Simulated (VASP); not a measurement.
# SiS2 (Ibam) in VASP: relaxation of cell and atoms with PBE

Aim: the relaxation of cell and atoms of SiS2 with PBE.

All numbers are computed with VASP 6.6.1; they aren't measurements. Logs are shortened: lines on timing, memory, paths and dates and some standing lists are left out, and cuts for length are marked.

## (1) The cell of the first run

It takes space group Ibam (No. 72, orthorhombic). Conventional cell: a = 6.295 Å, b = 11.068 Å, c = 5.594 Å, α = 90.00°, β = 90.00°, γ = 90.00°. Si (site symmetry 222) has 4 S at 2.15 Å and 2 Si at 2.80 Å within 2.8 Å. Within 2.8 Å of S (site symmetry m) lie 2 Si at 2.15 Å.

## (2) Relaxation of cell and atoms, PBE

File INCAR:

```
PREC = Accurate
ENCUT = 500
EDIFF = 1E-7
ISMEAR = 0
SIGMA = 0.05
LREAL = F
LASPH = T
NELM = 120
ALGO = Normal
ISIF = 3
LWAVE = F
LCHARG = F
GGA = PE
IBRION = 2
NSW = 50
EDIFFG = -0.01
GGA_COMPAT = F
NELMIN = 4
```

File KPOINTS:

```
regular mesh
0
Gamma
  8 8 8
```

File POSCAR:

```
SiS2
1.0
   -3.1472974623      5.5338764997      2.7968812259
    3.1472974623     -5.5338764997      2.7968812259
    3.1472974623      5.5338764997     -2.7968812259
Si S
2 4
Direct
    0.7500000000      0.7500000000      0.0000000000
    0.2500000000      0.2500000000      0.0000000000
    0.8961120135      0.8159935942      0.7121056077
    0.1038879865      0.1840064058      0.2878943923
    0.3961120135      0.6840064058      0.0801184193
    0.6038879865      0.3159935942      0.9198815807
```

Potentials or basis: VASP PAW PBE potentials, release 64 (Si, S).

The run is started by

```console
> cat potpaw_PBE.64/Si/POTCAR potpaw_PBE.64/S/POTCAR > POTCAR
> mpirun -np 1 vasp_std > vasp.out
```

OUTCAR:

```text
PREC = Accurate
   ENCUT = 500
   EDIFF = 1E-7
   ISMEAR = 0
   LREAL = F
   LASPH = T
   NELM = 120
   ISIF = 3
   GGA = PE
   IBRION = 2
   NSW = 50
   EDIFFG = -0.01
   NELMIN = 4

 ion  position               nearest neighbor table
   1  0.750  0.750  0.000-   3 2.15   4 2.15   5 2.15   6 2.15   2 2.80   2 2.80
   2  0.250  0.250  0.000-   3 2.15   4 2.15   5 2.15   6 2.15   1 2.80   1 2.80
   3  0.896  0.816  0.712-   1 2.15   2 2.15
   4  0.104  0.184  0.288-   1 2.15   2 2.15
   5  0.396  0.684  0.080-   1 2.15   2 2.15
   6  0.604  0.316  0.920-   1 2.15   2 2.15

  LATTYP: Found a body centered orthorhombic cell.
 ALAT       =     5.5937624518
 B/A-ratio  =     1.1252882079
 C/A-ratio  =     1.9785883106

  Lattice vectors:

 A1 = (   3.1472974623,   5.5338764997,  -2.7968812259)
 A2 = (  -3.1472974623,   5.5338764997,   2.7968812259)
 A3 = (   3.1472974623,  -5.5338764997,   2.7968812259)

Analysis of symmetry for initial positions (statically):
=====================================================================
 Subroutine PRICEL returns:
 Original cell was already a primitive cell.

 Routine SETGRP: Setting up the symmetry group for a
 body centered orthorhombic supercell.

 Subroutine GETGRP returns: Found  8 space group operations
 (whereof  4 operations were pure point group operations)
 out of a pool of  8 trial point group operations.

The static configuration has the point symmetry C_2h.
 The point group associated with its full space group is D_2h.

Analysis of symmetry for dynamics (positions and initial velocities):
=====================================================================
 Subroutine PRICEL returns:
 Original cell was already a primitive cell.

 Routine SETGRP: Setting up the symmetry group for a
 body centered orthorhombic supercell.

 Subroutine GETGRP returns: Found  8 space group operations
 (whereof  4 operations were pure point group operations)
 out of a pool of  8 trial point group operations.

The dynamic configuration has the point symmetry C_2h.
 The point group associated with its full space group is D_2h.

 Subroutine INISYM returns: Found  8 space group operations
 (whereof  4 operations are pure point group operations),
 and found     1 'primitive' translations

----------------------------------------------------------------------------------------

                                     Primitive cell

  volume of cell :     194.8504

  direct lattice vectors                    reciprocal lattice vectors
    -3.147297462  5.533876500  2.796881226     0.000000000  0.090352577  0.178770552
     3.147297462 -5.533876500  2.796881226     0.158866458  0.000000000  0.178770552
     3.147297462  5.533876500 -2.796881226     0.158866458  0.090352577  0.000000000

  length of vectors
     6.953546938  6.953546938  6.953546938     0.200306012  0.239159908  0.182762522

  position of ions in fractional coordinates (direct lattice)
     0.750000000  0.750000000  0.000000000
     0.250000000  0.250000000  0.000000000
     0.896112014  0.815993594  0.712105608
     0.103887986  0.184006406  0.287894392
     0.396112014  0.684006406  0.080118419
     0.603887986  0.315993594  0.919881581

  ion indices of the primitive-cell ions
   primitive index   ion index
                 1           1
                 2           2
                 3           3
                 4           4
                 5           5
                 6           6

----------------------------------------------------------------------------------------

 KPOINTS: regular mesh

Automatic generation of k-mesh.
 Grid dimensions read from file:
 generate k-points for:    8    8    8

 Generating k-lattice:

  Cartesian coordinates                     Fractional coordinates (reciprocal lattice)
     0.000000000  0.011294072  0.022346319     0.125000000  0.000000000 -0.000000000
     0.019858307  0.000000000  0.022346319     0.000000000  0.125000000  0.000000000
     0.019858307  0.011294072  0.000000000    -0.000000000  0.000000000  0.125000000

  Length of vectors
     0.025038251  0.029894989  0.022845315

  Shift w.r.t. Gamma in fractional coordinates (k-lattice)
     0.000000000  0.000000000  0.000000000

 Subroutine IBZKPT returns following result:
 ===========================================

 Found     95 irreducible k-points:

 Following reciprocal coordinates:
            Coordinates               Weight
  0.000000  0.000000  0.000000      1.000000
  0.125000  0.000000  0.000000      4.000000
  0.250000  0.000000  0.000000      4.000000
  0.375000  0.000000  0.000000      4.000000
  0.500000  0.000000  0.000000      2.000000
  0.000000  0.125000 -0.000000      4.000000
[... 16 lines left out ...]
  0.125000  0.375000 -0.000000      8.000000
  0.250000  0.375000 -0.000000      8.000000
 [... further k-points ...]
   k-points           NKPTS =     95   k-points in BZ     NKDIM =     95   number of bands    NBANDS=     20
   number of dos      NEDOS =    301   number of ions     NIONS =      6
   total plane-waves  NPLWV = 157464
   dimension x,y,z NGX =    54 NGY =   54 NGZ =   54
   dimension x,y,z NGXF=   108 NGYF=  108 NGZF=  108
   ions per type =               2   4
   NGX,Y,Z   is equivalent  to a cutoff of  12.91, 12.91, 12.91 a.u.
   NGXF,Y,Z  is equivalent  to a cutoff of  25.82, 25.82, 25.82 a.u.
 SYSTEM =  unknown system
   PREC   = accura    normal or accurate (medium, high low for compatibility)
   ISTART =      0    job   : 0-new  1-cont  2-samecut
   ICHARG =      2    charge: 1-file 2-atom 10-const
   ISPIN  =      1    spin polarized calculation?
   LNONCOLLINEAR =      F non collinear calculations
   LSORBIT =      F    spin-orbit coupling
   LASPH  =      T    aspherical Exc in radial PAW
   ENCUT  =  500.0 eV  36.75 Ry    6.06 a.u.  12.68 12.68 12.68*2*pi/ulx,y,z
   NELM   =    120;   NELMIN=  4; NELMDL= -5     # of ELM steps
   EDIFF  = 0.1E-06   stopping-criterion for ELM
   LREAL  =      F    real-space projection
   EDIFFG = -.1E-01   stopping-criterion for IOM
   NSW    =     50    number of steps for IOM
   IBRION =      2    ionic relax: 0-MD 1-quasi-New 2-CG
   NFREE  =      1    steps in history (QN), initial steepest desc. (CG)
   ISIF   =      3    stress and relaxation
   ISYM   =      2    0-nonsym 1-usesym 2-fastsym
   POTIM  = 0.5000    time-step for ionic-motion
   TEBEG  =    0.0;   TEEND  =   0.0 temperature during run
   PSTRESS=    0.0 pullay stress
   NELECT =      32.0000    total number of electrons
   NUPDOWN=      -1.0000    fix difference up-down
   EMIN   =  10.00;   EMAX   =-10.00  energy-range for DOS
   EFERMI =   0.00;   METHOD = LEGACY
   ISMEAR =     0;   SIGMA  =   0.05  broadening in eV -4-tet -1-fermi 0-gaus
   EFERMI_NEDOS =   21; number of points for ismear=-14 and -15
   IALGO  =     38    algorithm
   IMIX   =      4    mixing-type and parameters
     AMIX     =   0.40;   BMIX     =  1.00
     AMIX_MAG =   1.60;   BMIX_MAG =  1.00
  volume/ion in A,a.u.               =      32.48       219.15
  Fermi-wavevector in a.u.,A,eV,Ry     =   0.896515  1.694168 10.935544  0.803740
  Thomas-Fermi vector in A             =   2.018983
   LORBIT       =      0    0 simple, 1 ext, 2 COOP (PROOUT), +10 PAW based schemes
   GGA     = PE    functional components
   LHFCALC =     F    Hartree Fock is set to
   AEXX    =    0.0000 exact exchange contribution
   IVDW    =     0    specifies the selected vdW correction
   LEPSILON=     F    determine dielectric tensor
   LRPA    =     F    only Hartree local field effects (RPA)
 conjugate gradient relaxation of ions
 non-spin polarized calculation
 Gauss-broadening in eV      SIGMA  =   0.05
  energy-cutoff  :      500.00
  volume of cell :      194.85
 maximum number of plane-waves:      4973
 NGX is ok and might be reduce to    54

--------------------------------------- Ionic step        1  -------------------------------------------

 number of electron      31.9999999 magnetization

 Free energy of the ion-electron system (eV)
  ---------------------------------------------------
  ext. energy  EPLUGINS =         0.00000000
  ---------------------------------------------------
  free energy    TOTEN  =       -31.44761897 eV

  energy without entropy =      -31.44761897  energy(sigma->0) =      -31.44761897

------------------------ aborting loop because EDIFF is reached ----------------------------------------

  FORCE on cell =-STRESS in cart. coord.  units (eV):
  Direction    XX          YY          ZZ          XY          YZ          ZX
  --------------------------------------------------------------------------------------
  -------------------------------------------------------------------------------------
  Total       -0.1911250     -0.1548965     -0.2976630      0.0000000      0.0000000      0.0000000
  in kB       -1.5715449     -1.2736524     -2.4475648      0.0000000      0.0000000      0.0000000
  external PRESSURE =      -1.7642540 kB  Pullay stress =       0.0000000 kB
[... 65 lines left out ...]
  energy  without entropy=      -31.4473909624  energy(sigma->0) =      -31.44739096

--------------------------------------- Ionic step        3  -------------------------------------------

 number of electron      31.9999999 magnetization

 Free energy of the ion-electron system (eV)
  ---------------------------------------------------
  ext. energy  EPLUGINS =         0.00000000
  ---------------------------------------------------
  free energy    TOTEN  =       -31.44798643 eV

  energy without entropy =      -31.44798643  energy(sigma->0) =      -31.44798643

 E-fermi :   0.2973     XC(G=0):  -6.9198

 val. band max:        0.0540520604   @ k =  -0.2500   0.2500   0.2500
 cond. band min:       3.1732343186   @ k =  -0.3750  -0.3750   0.3750
 fundamental gap:      3.1191822582
 Fermi energy:         0.2972511679

 k-point     1 :       0.0000    0.0000    0.0000
  band No.  band energies     occupation
      1     -14.2519      2.00000
      2     -12.2971      2.00000
      3     -11.7626      2.00000
      4     -11.7381      2.00000
      5      -7.3967      2.00000
      6      -5.5550      2.00000
[... 12 lines left out ...]
     19       4.2234      0.00000
[... 513 lines left out ...]
      4     -11.7658      2.00000
      5      -6.3670      2.00000
      6      -5.6678      2.00000
[... 12 lines left out ...]
     19       4.7962      0.00000
     20       4.8325      0.00000

 [... further k-points ...]
[... 5 lines left out ...]
  --------------------------------------------------------------------------------------
  -------------------------------------------------------------------------------------
  Total       -0.0055267      0.0262528     -0.0260803      0.0000000      0.0000000      0.0000000
  in kB       -0.0455482      0.2163629     -0.2149412      0.0000000      0.0000000      0.0000000
  external PRESSURE =      -0.0147088 kB  Pullay stress =       0.0000000 kB
[... 21 lines left out ...]
  FREE ENERGIE OF THE ION-ELECTRON SYSTEM (eV)
  ---------------------------------------------------
  free  energy   TOTEN  =       -31.4479864347 eV

  energy  without entropy=      -31.4479864347  energy(sigma->0) =      -31.44798643

 reached required accuracy - stopping structural energy minimisation
```

Run time: 32 min. Hardware: 1 thread of Oxide Virtual Turin-like, shared host; peak memory 0.56 GiB.

What came out:

```
Free energy                           : -31.4480 eV
Relaxed volume                        : 32.40 Å³/atom
Relaxed cell                          : a = 6.949 Å, b = 6.949 Å, c = 6.949 Å, α = 126.18°, β = 74.52°, γ = 132.59°
Space group after relaxing (to 0.1 Å) : Ibam (No. 72)
Energy gained by relaxing             : 0.1 meV/atom
Ionic steps                           : 3
Pressure after relaxing               : 0.0 GPa
Largest force after relaxing          : 0.010 eV/Å
Band gap on the k mesh                : 3.12 eV (least direct gap 3.45 eV)
```

Forces on the atoms (eV/Å):
```
Si   0.000  0.000  0.000
Si   0.000  0.000  0.000
S   -0.001 -0.010  0.000
S    0.001  0.010  0.000
S    0.001 -0.010  0.000
S   -0.001  0.010  0.000
```

The path:
| step | energy change (eV) | largest force (eV/Å) | pressure (GPa) | volume (Å³) |
| --- | --- | --- | --- | --- |
| 1 | 0.0000 | 0.0482 | -0.18 | 194.85 |
| 2 | 0.0002 | 0.0789 | 0.22 | 193.84 |
| 3 | -0.0004 | 0.0097 | 0.00 | 194.40 |

Final structure:
```
Si S
1.0
    -3.14515    5.53082    2.79391
     3.14515   -5.53082    2.79391
     3.14515    5.53082   -2.79391
Si S
2 4
Direct
  0.75000 0.75000 0.00000
  0.25000 0.25000 0.00000
  0.89617 0.81612 0.71229
  0.10383 0.18388 0.28771
  0.39617 0.68388 0.08005
  0.60383 0.31612 0.91995
```

A k mesh can miss the band edges. PBE gaps usually lie below the measured ones, often by a third to a half.
